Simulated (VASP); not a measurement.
# Fe (P2_1/c) in VASP: further runs

Runs on Fe. Level: PBE. Tasks: single point, relaxation of cell and atoms.

Everything below comes from runs of VASP 6.6.1. Logs are shortened: lines on timing, memory, paths and dates and some standing lists are left out, and cuts for length are marked.

**1. The cell of the first run**

Symmetry: P2_1/c, No. 14, monoclinic system. The conventional cell has a = 4.238 Å, b = 4.606 Å, c = 4.602 Å, α = 90.00°, β = 114.40°, γ = 90.00°. Within 3.1 Å of Fe (site symmetry -1) lie 6 Fe at 2.31 to 2.54 Å. Within 3.1 Å of Fe (site symmetry 1) lie 9 Fe at 2.31 to 3.05 Å.

**2. Single point, PBE, collinear spin, ferromagnetic start**

Input file INCAR:

```
SYSTEM = Fe
  ALGO = Normal
  EDIFF = 1E-6
  ENCUT = 520
  GGA = PE
  ISIF = 2
  ISMEAR = 0
  ISPIN = 2
  LASPH = .True.
  LCHARG = .True.
  LELF = .True.
  LMAXMIX = 4
  LORBIT = 11
  LREAL = .False.
  LVHAR = .True.
  LWAVE = .False.
  MAGMOM = 4 4 4 4 4 4
  NBANDS = 37
  NELM = 150
  PREC = Accurate
  SIGMA = 0.1
```

Input file KPOINTS:

```
k-points
0
Gamma
  6 4 4
  0 0 0
```

Input file POSCAR:

```
Fe
1.0
    4.2378830805      0.0000000000      0.0000000000
    0.0000000000      4.6062487885      0.0000000000
   -1.9009213773      0.0000000000      4.1905591582
Fe
6
Direct
    0.0000000000      0.0000000000      0.0000000000
    0.0000000000      0.5000000000      0.5000000000
    0.4250000000      0.3600000000      0.2650000000
    0.5750000000      0.8600000000      0.2350000000
    0.5750000000      0.6400000000      0.7350000000
    0.4250000000      0.1400000000      0.7650000000
```

Potentials or basis: VASP PAW PBE potentials, release 64 (Fe).

The run is started by

```bash
cat potpaw_PBE.64/Fe/POTCAR > POTCAR
mpirun -np 1 vasp_std > vasp.out
```

OUTCAR:

```text
SYSTEM = Fe
   EDIFF = 1E-6
   ENCUT = 520
   GGA = PE
   ISIF = 2
   ISMEAR = 0
   ISPIN = 2
   LASPH = .True.
   LORBIT = 11
   LREAL = .False.
   NELM = 150
   PREC = Accurate

 ion  position               nearest neighbor table
   1  0.000  0.000  0.000-   4 2.31   6 2.31   5 2.38   3 2.38   6 2.54   4 2.54
   2  0.000  0.500  0.500-   5 2.31   3 2.31   6 2.38   4 2.38   3 2.54   5 2.54
   3  0.425  0.360  0.265-   2 2.31   5 2.37   1 2.38   4 2.41   4 2.41   6 2.51   6 2.51   2 2.54
                             5 3.05
   4  0.575  0.860  0.235-   1 2.31   6 2.37   2 2.38   3 2.41   3 2.41   5 2.51   5 2.51   1 2.54
                             6 3.05
   5  0.575  0.640  0.735-   2 2.31   3 2.37   1 2.38   6 2.41   6 2.41   4 2.51   4 2.51   2 2.54
                             3 3.05
   6  0.425  0.140  0.765-   1 2.31   4 2.37   2 2.38   5 2.41   5 2.41   3 2.51   3 2.51   1 2.54
                             4 3.05

  LATTYP: Found a simple monoclinic cell.
 ALAT       =     4.2378830805
 B/A-ratio  =     1.0869221026
 C/A-ratio  =     1.0858140041
 COS(beta)  =    -0.4131043283

  Lattice vectors:

 A1 = (   4.2378830805,   0.0000000000,   0.0000000000)
 A2 = (   0.0000000000,   4.6062487885,   0.0000000000)
 A3 = (  -1.9009213773,   0.0000000000,   4.1905591582)

Analysis of symmetry for initial positions (statically):
=====================================================================
 Subroutine PRICEL returns:
 Original cell was already a primitive cell.

 Routine SETGRP: Setting up the symmetry group for a
 simple monoclinic supercell.

 Subroutine GETGRP returns: Found  4 space group operations
 (whereof  2 operations were pure point group operations)
 out of a pool of  4 trial point group operations.

The static configuration has the point symmetry S_2 .
 The point group associated with its full space group is C_2h.

Analysis of symmetry for dynamics (positions and initial velocities):
=====================================================================
 Subroutine PRICEL returns:
 Original cell was already a primitive cell.

 Routine SETGRP: Setting up the symmetry group for a
 simple monoclinic supercell.

 Subroutine GETGRP returns: Found  4 space group operations
 (whereof  2 operations were pure point group operations)
 out of a pool of  4 trial point group operations.

The dynamic configuration has the point symmetry S_2 .
 The point group associated with its full space group is C_2h.

Analysis of structural, dynamic, and magnetic symmetry:
=====================================================================
 Subroutine PRICEL returns:
 Original cell was already a primitive cell.

 Routine SETGRP: Setting up the symmetry group for a
 simple monoclinic supercell.

 Subroutine GETGRP returns: Found  4 space group operations
 (whereof  2 operations were pure point group operations)
 out of a pool of  4 trial point group operations.

The overall configuration has the point symmetry S_2 .
 The point group associated with its full space group is C_2h.

 Subroutine INISYM returns: Found  4 space group operations
 (whereof  2 operations are pure point group operations),
 and found     1 'primitive' translations

----------------------------------------------------------------------------------------

                                     Primitive cell

  volume of cell :      81.8028

  direct lattice vectors                    reciprocal lattice vectors
     4.237883080  0.000000000  0.000000000     0.235966869  0.000000000  0.107039287
     0.000000000  4.606248789  0.000000000     0.000000000  0.217096394  0.000000000
    -1.900921377  0.000000000  4.190559158     0.000000000  0.000000000  0.238631639

  length of vectors
     4.237883080  4.606248789  4.601552797     0.259109575  0.217096394  0.238631639

  position of ions in fractional coordinates (direct lattice)
     0.000000000  0.000000000  0.000000000
     0.000000000  0.500000000  0.500000000
     0.425000000  0.360000000  0.265000000
     0.575000000  0.860000000  0.235000000
     0.575000000  0.640000000  0.735000000
     0.425000000  0.140000000  0.765000000

  ion indices of the primitive-cell ions
   primitive index   ion index
                 1           1
                 2           2
                 3           3
                 4           4
                 5           5
                 6           6

----------------------------------------------------------------------------------------

 KPOINTS: k-points

Automatic generation of k-mesh.
 Grid dimensions read from file:
 generate k-points for:    6    4    4

 Generating k-lattice:

  Cartesian coordinates                     Fractional coordinates (reciprocal lattice)
     0.039327811  0.000000000  0.017839881     0.166666667  0.000000000  0.000000000
     0.000000000  0.054274098  0.000000000     0.000000000  0.250000000  0.000000000
[... 85 lines left out ...]
  ext. energy  EPLUGINS =         0.00000000
  ---------------------------------------------------
  free energy    TOTEN  =       -45.38551950 eV

  energy without entropy =      -45.35034670  energy(sigma->0) =      -45.36793310

 E-fermi :   4.3985     XC(G=0): -11.9545

 val. band max:        4.3978398318   @ k =   0.3333   0.2500   0.2500
 cond. band min:       4.4104812937   @ k =   0.0000   0.0000   0.0000
 fundamental gap:      0.0126414618
 Fermi energy:         4.3984749366

 spin component 1

 k-point     1 :       0.0000    0.0000    0.0000
  band No.  band energies     occupation
      1      -3.3560      1.00000
      2      -0.0757      1.00000
      3       0.2422      1.00000
      4       0.3789      1.00000
      5       0.6520      1.00000
      6       0.6687      1.00000
[... 28 lines left out ...]
     35       7.6485      0.00000
     36       8.7557      0.00000

 k-point     2 :       0.1667    0.0000    0.0000
  band No.  band energies     occupation
      1      -3.0617      1.00000
      2      -0.0715      1.00000
      3       0.0226      1.00000
      4       0.3693      1.00000
      5       0.6681      1.00000
      6       0.7322      1.00000
[... 850 lines left out ...]
 k-point    24 :      -0.1667    0.2500    0.2500
  band No.  band energies     occupation
      1      -2.3888      1.00000
      2      -0.1168      1.00000
      3      -0.0338      1.00000
      4       0.2091      1.00000
      5       0.4128      1.00000
      6       0.5176      1.00000
[... 28 lines left out ...]
     35       7.7219      0.00000
     36       9.2982      0.00000

 [... further k-points ...]

 spin component 2

 k-point     1 :       0.0000    0.0000    0.0000
  band No.  band energies     occupation
      1      -3.0520      1.00000
      2       1.7519      1.00000
      3       1.7771      1.00000
      4       1.8013      1.00000
      5       2.4832      1.00000
      6       2.5378      1.00000
[... 28 lines left out ...]
     35       9.0053      0.00000
     36      10.0465      0.00000

 k-point     2 :       0.1667    0.0000    0.0000
  band No.  band energies     occupation
      1      -2.7539      1.00000
      2       1.4169      1.00000
      3       1.7436      1.00000
      4       2.0008      1.00000
      5       2.3367      1.00000
      6       2.4281      1.00000
[... 850 lines left out ...]
 k-point    24 :      -0.1667    0.2500    0.2500
  band No.  band energies     occupation
      1      -2.0601      1.00000
      2       0.8199      1.00000
      3       1.6207      1.00000
      4       1.7792      1.00000
      5       2.0410      1.00000
      6       2.1800      1.00000
[... 28 lines left out ...]
     35       8.8722      0.00000
     36      10.3690      0.00000

 [... further k-points ...]

 [bands above 36 left out]

------------------------ aborting loop because EDIFF is reached ----------------------------------------

  FORCE on cell =-STRESS in cart. coord.  units (eV):
  Direction    XX          YY          ZZ          XY          YZ          ZX
  --------------------------------------------------------------------------------------
  -------------------------------------------------------------------------------------
  Total        3.3303138      1.7716702     -2.3560224      0.0000000      0.0000000      3.4756395
  in kB       65.2269999     34.6996533    -46.1446826      0.0000000      0.0000000     68.0733263
  external PRESSURE =      17.9273235 kB  Pullay stress =       0.0000000 kB

 VOLUME and BASIS-vectors are now :
 -----------------------------------------------------------------------------
  energy-cutoff  :      520.00
  volume of cell :       81.80
      direct lattice vectors                 reciprocal lattice vectors
     4.237883080  0.000000000  0.000000000     0.235966869  0.000000000  0.107039287
     0.000000000  4.606248789  0.000000000     0.000000000  0.217096394  0.000000000
    -1.900921377  0.000000000  4.190559158     0.000000000  0.000000000  0.238631639

 POSITION                                       TOTAL-FORCE (eV/Angst)
 -----------------------------------------------------------------------------------
      0.00000      0.00000      0.00000         0.000000      0.000000      0.000000
     -0.95046      2.30312      2.09528         0.000000      0.000000      0.000000
      1.29736      1.65825      1.11050        -0.140176      0.396110     -1.350449
      1.99007      3.96137      0.98478         0.140176      0.396110      1.350449
      1.03961      2.94800      3.08006         0.140176     -0.396110      1.350449
      0.34690      0.64487      3.20578        -0.140176     -0.396110     -1.350449
 -----------------------------------------------------------------------------------
    total drift:                                0.000000     -0.000000      0.000000

  FREE ENERGIE OF THE ION-ELECTRON SYSTEM (eV)
  ---------------------------------------------------
  free  energy   TOTEN  =       -45.3855194989 eV

  energy  without entropy=      -45.3503467015  energy(sigma->0) =      -45.36793310

 total charge

# of ion       s       p       d       tot
------------------------------------------
    1        0.465   0.402   6.224   7.090
    2        0.465   0.402   6.224   7.090
    3        0.511   0.478   6.258   7.248
    4        0.511   0.478   6.258   7.248
    5        0.511   0.478   6.258   7.248
    6        0.511   0.478   6.258   7.248
--------------------------------------------------
tot          2.973   2.717  37.482  43.171

 magnetization (x)

# of ion       s       p       d       tot
------------------------------------------
    1        0.008  -0.009   2.580   2.579
    2        0.008  -0.009   2.580   2.579
    3       -0.007  -0.032   2.387   2.349
    4       -0.007  -0.032   2.387   2.349
    5       -0.007  -0.032   2.387   2.349
    6       -0.007  -0.032   2.387   2.349
--------------------------------------------------
tot         -0.011  -0.144  14.710  14.554
```

Run time: 2 min. Hardware: 1 thread of Intel Xeon 6975P-C (Granite Rapids), shared host; peak memory 0.32 GiB.

What came out:

| Item | Value |
| --- | --- |
| Free energy | -45.3855 eV |
| Pressure | 1.8 GPa |
| Largest force | 1.414 eV/Å |
| Net moment | 14.67 μB per cell |
| Site moments | Fe +2.58, +2.35 μB |
| Valence electrons inside the program's atomic spheres | Fe 7.09, 7.25 |

Forces in eV/Å, atoms in the order of the input:
```
Fe   0.000  0.000  0.000
Fe   0.000  0.000  0.000
Fe  -0.140  0.396 -1.350
Fe   0.140  0.396  1.350
Fe   0.140 -0.396  1.350
Fe  -0.140 -0.396 -1.350
```

Levels at points of the mesh, in eV from the Fermi level:
Spin up:
```tsv
k point	band 28	band 29	band 30	band 31	band 32	band 33	band 34	band 35	band 36	band 37
(0.00, 0.00, 0.00)	-0.87	-0.57	-0.30	0.29	1.50	1.84	3.17	3.25	4.36	5.64
(0.50, 0.00, 0.00)	-0.82	-0.61	-0.23	-0.19	-0.12	0.31	3.34	3.46	3.87	5.30
(0.00, 0.50, 0.00)	-1.04	-0.76	-0.76	-0.35	-0.35	4.55	4.55	5.15	5.15	5.85
(0.50, 0.50, 0.00)	-0.84	-0.42	-0.42	0.08	0.08	0.34	0.34	3.01	3.01	5.19
(0.00, 0.00, 0.50)	-0.83	-0.70	-0.70	-0.22	-0.22	2.09	2.09	3.38	3.38	5.82
(0.50, 0.00, 0.50)	-0.72	-0.28	-0.28	-0.19	-0.19	1.16	1.16	3.23	3.23	5.90
(0.00, 0.50, 0.50)	-0.93	-0.48	-0.48	-0.03	-0.03	0.05	0.05	3.10	3.10	6.95
(0.50, 0.50, 0.50)	-0.77	-0.47	-0.47	-0.11	-0.11	0.32	0.32	2.19	2.19	4.54
```
Spin down:
```csv
k point,band 15,band 16,band 17,band 18,band 19,band 20
"(0.00, 0.00, 0.00)",-0.75,-0.55,0.01,0.32,0.37,0.48
"(0.50, 0.00, 0.00)",-0.43,-0.38,-0.20,0.09,0.23,0.45
"(0.00, 0.50, 0.00)",-0.42,-0.42,0.17,0.17,0.58,0.58
"(0.50, 0.50, 0.00)",-0.42,-0.42,0.16,0.16,0.50,0.50
"(0.00, 0.00, 0.50)",-0.50,-0.50,-0.01,-0.01,0.47,0.47
"(0.50, 0.00, 0.50)",-0.12,-0.12,0.08,0.08,0.96,0.96
"(0.00, 0.50, 0.50)",-0.22,-0.22,-0.10,-0.10,0.56,0.56
"(0.50, 0.50, 0.50)",-0.54,-0.54,-0.09,-0.09,0.85,0.85
```

Caveat: the k points lie up to 0.37 Å⁻¹ apart; forces of over 1 eV/Å act on the atoms, so gaps and moduli don't describe the material at rest.

**3. Relaxation of cell and atoms, PBE, collinear spin, ferromagnetic start**

Input file INCAR:

```
SYSTEM = Fe
PREC = Accurate
ENCUT = 600
EDIFF = 1E-6
ISMEAR = 0
SIGMA = 0.1
LREAL = .False.
LASPH = .True.
NELM = 150
ALGO = Normal
ISIF = 3
LWAVE = .False.
LCHARG = .False.
ISPIN = 2
MAGMOM = 2.78 2.78 2.55 2.55 2.55 2.55
LORBIT = 11
LMAXMIX = 4
GGA = PE
IBRION = 2
NSW = 90
EDIFFG = -0.04
```

Input file KPOINTS:

```
Automatic mesh
0
Gamma
  4 4 4
  0 0 0
```

POSCAR is that of step 2.

Potentials or basis: VASP PAW PBE potentials, release 64 (Fe).

The run is started by

```bash
cat potpaw_PBE.64/Fe/POTCAR > POTCAR
mpirun -np 1 vasp_std > vasp.out
```

Run time: 28 min. Hardware: 1 thread of Intel Xeon 6975P-C (Granite Rapids), shared host; peak memory 0.38 GiB.

It converged, with:

| Property | Result |
| --- | --- |
| Free energy | -49.4899 eV |
| Relaxed volume | 11.30 Å³/atom |
| Relaxed cell | a = 4.710 Å, b = 3.977 Å, c = 3.997 Å, α = 90.00°, β = 115.10°, γ = 90.00° |
| Space group after relaxing (to 0.05 Å) | Im-3m (No. 229) |
| Energy gained by relaxing | 685.0 meV/atom |
| Ionic steps | 22 |
| Pressure after relaxing | 0.0 GPa |
| Largest force after relaxing | 0.038 eV/Å |
| Net moment | 12.82 μB per cell |
| Site moments | Fe +2.14 μB |
| Valence electrons inside the program's atomic spheres | Fe 7.28 |

Forces on the atoms (eV/Å):
```
Fe   0.000  0.000  0.000
Fe   0.000  0.000  0.000
Fe  -0.010 -0.017  0.033
Fe   0.010 -0.017 -0.033
Fe   0.010  0.017 -0.033
Fe  -0.010  0.017  0.033
```

Stress tensor (GPa, compression positive):
```
-0.22  0.00 -0.17
 0.00  0.20  0.00
-0.17  0.00  0.01
```

The path:
```tsv
step	energy change (eV)	largest force (eV/Å)	pressure (GPa)	volume (Å³)
1	0.0000	1.3896	1.65	81.80
2	-0.5701	1.2553	-1.92	83.36
3	-0.8832	0.8988	-6.29	85.30
4	-1.2635	0.7201	-0.48	79.17
5	-1.3134	0.7177	2.13	76.21
6	-1.5657	0.7847	1.74	76.20
7	-1.8899	1.5555	-0.88	75.64
8	-1.9988	1.4361	-1.33	75.52
9	-2.1501	0.9885	-1.65	75.06
10	-2.3663	0.8055	-2.00	74.60
11	-2.8034	0.7861	-0.84	73.07
12	-2.7475	2.2394	4.50	69.28
13	-2.9128	1.2574	-0.68	71.59
14	-3.3114	1.1365	-2.50	70.76
15	-3.9645	0.7955	1.59	67.57
16	-4.0750	0.3844	-1.07	68.40
17	-4.0855	0.2326	-1.86	68.74
18	-4.1002	0.0604	1.32	67.46
19	-4.1004	0.0730	1.11	67.57
20	-4.1081	0.0600	-0.05	67.83
21	-4.1083	0.0761	-0.11	67.86
22	-4.1099	0.0380	0.00	67.80
```

Final structure:
```xyz
6
Lattice="4.7033 0.0000 0.2498 0.0000 3.9772 0.0000 -1.8854 0.0000 3.5246" Properties=species:S:1:pos:R:3 pbc="T T T"
Fe    0.0000    0.0000    0.0000
Fe   -0.9427    1.9886    1.7623
Fe    1.2545    1.9902    0.6681
Fe    2.5061    0.0016    1.3439
Fe    1.5634    1.9870    3.1062
Fe    0.3118    3.9756    2.4304
```

Levels at points of the mesh, in eV from the Fermi level:
Spin up:
| k point | band 29 | band 30 | band 31 | band 32 | band 33 | band 34 |
| --- | --- | --- | --- | --- | --- | --- |
| (0.00, 0.00, 0.00) | -0.48 | -0.47 | 0.47 | 0.63 | 2.83 | 2.84 |
| (0.50, 0.00, 0.00) | 0.14 | 0.14 | 0.20 | 0.42 | 0.54 | 5.59 |
| (0.00, 0.50, 0.00) | -0.47 | -0.47 | -0.47 | -0.47 | 5.35 | 5.35 |
| (0.50, 0.50, 0.00) | 0.28 | 0.28 | 0.70 | 0.70 | 0.70 | 0.70 |
| (0.00, 0.00, 0.50) | -0.41 | -0.41 | -0.12 | -0.12 | 2.34 | 2.34 |
| (0.50, 0.00, 0.50) | -0.41 | -0.41 | -0.12 | -0.12 | 2.34 | 2.34 |
| (0.00, 0.50, 0.50) | 0.42 | 0.42 | 0.43 | 0.43 | 0.43 | 0.43 |
| (0.50, 0.50, 0.50) | 0.42 | 0.42 | 0.43 | 0.43 | 0.43 | 0.43 |
Spin down:
```
           k point  band 15  band 16  band 17  band 18  band 19  band 20  band 21  band 22
(0.00, 0.00, 0.00)    -0.40    -0.38     0.71     0.73     0.73     0.75     0.75     1.54
(0.50, 0.00, 0.00)    -0.35    -0.35     0.25     0.26     0.38     0.38     0.63     1.57
(0.00, 0.50, 0.00)    -1.10    -1.10    -0.69    -0.69     0.89     0.89     1.33     1.33
(0.50, 0.50, 0.00)    -1.45    -1.45    -0.15    -0.15     0.70     0.70     1.52     1.52
(0.00, 0.00, 0.50)    -1.12    -1.12    -0.96    -0.96     1.32     1.32     1.34     1.34
(0.50, 0.00, 0.50)    -1.12    -1.12    -0.96    -0.96     1.32     1.32     1.34     1.34
(0.00, 0.50, 0.50)    -0.70    -0.70     0.56     0.56     0.57     0.57     0.60     0.60
(0.50, 0.50, 0.50)    -0.70    -0.70     0.56     0.56     0.57     0.57     0.60     0.60
```

Caveat: the k points lie up to 0.43 Å⁻¹ apart in the final cell; the volume moved by over 15 % at a fixed basis, so the end points are rough.
